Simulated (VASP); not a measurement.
# In3Se2 (R-3m) in VASP: single point with PBE

Aim: the single point of In3Se2 with PBE.

All numbers are computed with VASP 6.6.1; they aren't measurements. Logs are shortened: lines on timing, memory, paths and dates and some standing lists are left out, and cuts for length are marked.

## Step 1: The cell of the first run

Symmetry: R-3m, No. 166, trigonal system. The conventional cell has a = 9.035 Å, b = 9.035 Å, c = 7.657 Å, α = 90.00°, β = 90.00°, γ = 120.00°. In (site symmetry 2/m) has 2 Se at 2.74 Å and 4 In at 3.65 Å within 3.7 Å. Se (site symmetry 3m) has 3 In at 2.74 Å and 1 Se at 3.43 Å within 3.6 Å.

The cell was generated, and may not be a known phase.

## Step 2: Single point, PBE

Contents of INCAR:

```
SYSTEM = In3Se2
PREC = Accurate ; ENCUT = 500
EDIFF = 1E-6 ; ISMEAR = 0
SIGMA = 0.2 ; LREAL = .FALSE.
LASPH = .TRUE. ; NELM = 120
ALGO = Normal ; ISIF = 2
LWAVE = .FALSE. ; LCHARG = .TRUE.
GGA = PE ; LELF = .TRUE.
LVHAR = .TRUE. ; NBANDS = 34
GGA_COMPAT = .FALSE.
```

Contents of KPOINTS:

```
Automatic mesh
0
G
  3 3 3
  0 0 0
```

Contents of POSCAR:

```
In3Se2
1.0
    4.5172801610      2.6080529170      2.5524235112
   -4.5172801610      2.6080529170      2.5524235112
    0.0000000000     -5.2161058339      2.5524235112
In Se
3 2
Direct
    0.0000000000      0.5000000000      0.0000000000
    0.0000000000      0.0000000000      0.5000000000
    0.5000000000      0.0000000000      0.0000000000
    0.7237502580      0.7237502580      0.7237502580
    0.2762497420      0.2762497420      0.2762497420
```

Potentials or basis: VASP PAW PBE potentials, release 64 (In_d, Se).

The run is started by

```console
$ cat potpaw_PBE.64/In_d/POTCAR potpaw_PBE.64/Se/POTCAR > POTCAR
$ mpirun -np 1 vasp_std > vasp.out
```

OUTCAR:

```text
SYSTEM = In3Se2
   PREC = Accurate
   ENCUT = 500
   EDIFF = 1E-6
   ISMEAR = 0
   LREAL = .FALSE.
   LASPH = .TRUE.
   NELM = 120
   ISIF = 2
   GGA = PE

 ion  position               nearest neighbor table
   1  0.000  0.500  0.000-   4 2.74   5 2.74   2 3.65   2 3.65   3 3.65   3 3.65
   2  0.000  0.000  0.500-   4 2.74   5 2.74   1 3.65   3 3.65   1 3.65   3 3.65
   3  0.500  0.000  0.000-   4 2.74   5 2.74   2 3.65   2 3.65   1 3.65   1 3.65
   4  0.724  0.724  0.724-   1 2.74   3 2.74   2 2.74
   5  0.276  0.276  0.276-   1 2.74   3 2.74   2 2.74

  LATTYP: Found a trigonal (rhomboedric) cell.
 ALAT       =     5.8071185498
 COS(alpha) =    -0.2102153695

  Lattice vectors:

 A1 = (   4.5172801610,   2.6080529170,   2.5524235112)
 A2 = (  -4.5172801610,   2.6080529170,   2.5524235112)
 A3 = (   0.0000000000,  -5.2161058339,   2.5524235112)

Analysis of symmetry for initial positions (statically):
=====================================================================
 Subroutine PRICEL returns:
 Original cell was already a primitive cell.

 Routine SETGRP: Setting up the symmetry group for a
 trigonal (rhombohedral) supercell.

 Subroutine GETGRP returns: Found 12 space group operations
 (whereof 12 operations were pure point group operations)
 out of a pool of 12 trial point group operations.

The static configuration has the point symmetry D_3d.

Analysis of symmetry for dynamics (positions and initial velocities):
=====================================================================
 Subroutine PRICEL returns:
 Original cell was already a primitive cell.

 Routine SETGRP: Setting up the symmetry group for a
 trigonal (rhombohedral) supercell.

 Subroutine GETGRP returns: Found 12 space group operations
 (whereof 12 operations were pure point group operations)
 out of a pool of 12 trial point group operations.

The dynamic configuration has the point symmetry D_3d.

 Subroutine INISYM returns: Found 12 space group operations
 (whereof 12 operations are pure point group operations),
 and found     1 'primitive' translations

----------------------------------------------------------------------------------------

                                     Primitive cell

  volume of cell :     180.4253

  direct lattice vectors                    reciprocal lattice vectors
     4.517280161  2.608052917  2.552423511     0.110686073  0.063904634  0.130594837
[... 74 lines left out ...]
   LREAL  =      F    real-space projection
   EDIFFG = 0.1E-04   stopping-criterion for IOM
   NSW    =      0    number of steps for IOM
   IBRION =     -1    ionic relax: 0-MD 1-quasi-New 2-CG
   NFREE  =      0    steps in history (QN), initial steepest desc. (CG)
   ISIF   =      2    stress and relaxation
   ISYM   =      2    0-nonsym 1-usesym 2-fastsym
   POTIM  = 0.5000    time-step for ionic-motion
   TEBEG  =    0.0;   TEEND  =   0.0 temperature during run
   PSTRESS=    0.0 pullay stress
   NELECT =      51.0000    total number of electrons
   NUPDOWN=      -1.0000    fix difference up-down
   EMIN   =  10.00;   EMAX   =-10.00  energy-range for DOS
   EFERMI =   0.00;   METHOD = LEGACY
   ISMEAR =     0;   SIGMA  =   0.20  broadening in eV -4-tet -1-fermi 0-gaus
   EFERMI_NEDOS =   21; number of points for ismear=-14 and -15
   IALGO  =     38    algorithm
   IMIX   =      4    mixing-type and parameters
     AMIX     =   0.40;   BMIX     =  1.00
     AMIX_MAG =   1.60;   BMIX_MAG =  1.00
  volume/ion in A,a.u.               =      36.09       243.51
  Fermi-wavevector in a.u.,A,eV,Ry     =   1.074399  2.030320 15.705668  1.154334
  Thomas-Fermi vector in A             =   2.210226
   LORBIT       =      0    0 simple, 1 ext, 2 COOP (PROOUT), +10 PAW based schemes
   GGA     = PE    functional components
   LHFCALC =     F    Hartree Fock is set to
   AEXX    =    0.0000 exact exchange contribution
   IVDW    =     0    specifies the selected vdW correction
   LEPSILON=     F    determine dielectric tensor
   LRPA    =     F    only Hartree local field effects (RPA)
 non-spin polarized calculation
 Gauss-broadening in eV      SIGMA  =   0.20
  energy-cutoff  :      500.00
  volume of cell :      180.43
 maximum number of plane-waves:      4629
 NGX is ok and might be reduce to    42

 number of electron      50.9999993 magnetization

 Free energy of the ion-electron system (eV)
  ---------------------------------------------------
  ext. energy  EPLUGINS =         0.00000000
  ---------------------------------------------------
  free energy    TOTEN  =       -13.88744476 eV

  energy without entropy =      -13.77212811  energy(sigma->0) =      -13.82978644

 E-fermi :   2.9252     XC(G=0):  -8.2036

 val. band max:        2.8873457325   @ k =   0.3333  -0.0000   0.0000
 cond. band min:       3.0206872782   @ k =   0.3333  -0.0000   0.0000
 fundamental gap:      0.1333415457
 Fermi energy:         2.9252312848

 k-point     1 :       0.0000    0.0000    0.0000
  band No.  band energies     occupation
      1     -11.9059      2.00000
      2     -11.6555      2.00000
      3     -11.6555      2.00000
      4     -11.5797      2.00000
      5     -11.5797      2.00000
      6     -11.5783      2.00000
[... 211 lines left out ...]
     33       8.7197      0.00000
     34       8.8330      0.00000

------------------------ aborting loop because EDIFF is reached ----------------------------------------

  FORCE on cell =-STRESS in cart. coord.  units (eV):
  Direction    XX          YY          ZZ          XY          YZ          ZX
  --------------------------------------------------------------------------------------
  -------------------------------------------------------------------------------------
  Total       -0.5251641     -0.5251641      0.0469802      0.0000000      0.0000000      0.0000000
  in kB       -4.6634595     -4.6634595      0.4171846      0.0000000      0.0000000      0.0000000
  external PRESSURE =      -2.9699115 kB  Pullay stress =       0.0000000 kB

 VOLUME and BASIS-vectors are now :
 -----------------------------------------------------------------------------
  energy-cutoff  :      500.00
  volume of cell :      180.43
      direct lattice vectors                 reciprocal lattice vectors
     4.517280161  2.608052917  2.552423511     0.110686073  0.063904634  0.130594837
    -4.517280161  2.608052917  2.552423511    -0.110686073  0.063904634  0.130594837
     0.000000000 -5.216105834  2.552423511     0.000000000 -0.127809268  0.130594837

 POSITION                                       TOTAL-FORCE (eV/Angst)
 -----------------------------------------------------------------------------------
     -2.25864      1.30403      1.27621        -0.000000     -0.000000      0.000000
      0.00000     -2.60805      1.27621        -0.000000     -0.000000      0.000000
      2.25864      1.30403      1.27621         0.000000     -0.000000      0.000000
      0.00000      0.00000      5.54195         0.000000      0.000000      0.074750
      0.00000      0.00000      2.11532         0.000000     -0.000000     -0.074750
 -----------------------------------------------------------------------------------
    total drift:                               -0.000000      0.000000     -0.000000

  FREE ENERGIE OF THE ION-ELECTRON SYSTEM (eV)
  ---------------------------------------------------
  free  energy   TOTEN  =       -13.8874447608 eV

  energy  without entropy=      -13.7721281120  energy(sigma->0) =      -13.82978644
```

OSZICAR:

```text
N       E                     dE             d eps       ncg     rms          rms(c)
DAV:   1     0.459008125067E+03    0.45901E+03   -0.22612E+04   408   0.156E+03
DAV:   2     0.393730864911E+02   -0.41964E+03   -0.40703E+03   432   0.393E+02
DAV:   3    -0.116518618531E+02   -0.51025E+02   -0.49664E+02   480   0.156E+02
DAV:   4    -0.146704322477E+02   -0.30186E+01   -0.29943E+01   480   0.391E+01
DAV:   5    -0.147959612667E+02   -0.12553E+00   -0.12548E+00   512   0.769E+00    0.645E+00
DAV:   6    -0.138779686684E+02    0.91799E+00   -0.23219E+00   512   0.127E+01    0.357E+00
DAV:   7    -0.138963421490E+02   -0.18373E-01   -0.45702E-01   452   0.282E+00    0.158E+00
DAV:   8    -0.138888317647E+02    0.75104E-02   -0.48904E-02   614   0.133E+00    0.539E-01
DAV:   9    -0.138874091884E+02    0.14226E-02   -0.15139E-02   580   0.823E-01    0.180E-01
DAV:  10    -0.138873711247E+02    0.38064E-04   -0.21518E-03   564   0.420E-01    0.763E-02
DAV:  11    -0.138874405718E+02   -0.69447E-04   -0.41432E-04   562   0.106E-01    0.248E-02
DAV:  12    -0.138874439302E+02   -0.33583E-05   -0.97514E-05   626   0.527E-02    0.212E-02
DAV:  13    -0.138874449159E+02   -0.98574E-06   -0.17508E-05   586   0.320E-02    0.835E-03
DAV:  14    -0.138874447608E+02    0.15515E-06   -0.23957E-06   346   0.108E-02
   1 F= -.13887445E+02 E0= -.13829786E+02  d E =-.115317E+00
```

stdout:

```text
POSCAR found type information on POSCAR InSe
 POSCAR found :  2 types and       5 ions
 scaLAPACK will be used
 LDA part: xc-table for (Slater+PW92), standard interpolation
 POSCAR, INCAR and KPOINTS ok, starting setup
 FFT: planning ... GRIDC
 FFT: planning ... GRID_SOFT
 FFT: planning ... GRID
 WAVECAR not read
 entering main loop
```

Wall time 31 s (1 thread of Intel Xeon 8481C, shared host); peak memory 0.26 GiB.

Results:

- Free energy: -13.8874 eV
- Pressure: -0.3 GPa
- Largest force: 0.075 eV/Å
- Band gap on the k mesh: zero (an odd number of electrons rules out a gap without spin polarisation)

Forces in eV/Å, atoms in the order of the input:
```
In   0.000  0.000  0.000
In   0.000  0.000  0.000
In   0.000  0.000  0.000
Se   0.000  0.000  0.075
Se   0.000  0.000 -0.075
```

Caveat: the k points lie up to 0.38 Å⁻¹ apart, too coarse for converged energies and pressures of a metal; spin-orbit coupling is left out, which moves the levels of the heavy elements.

The gap in the log of VASP goes by the Fermi energy; the results here count the filled bands.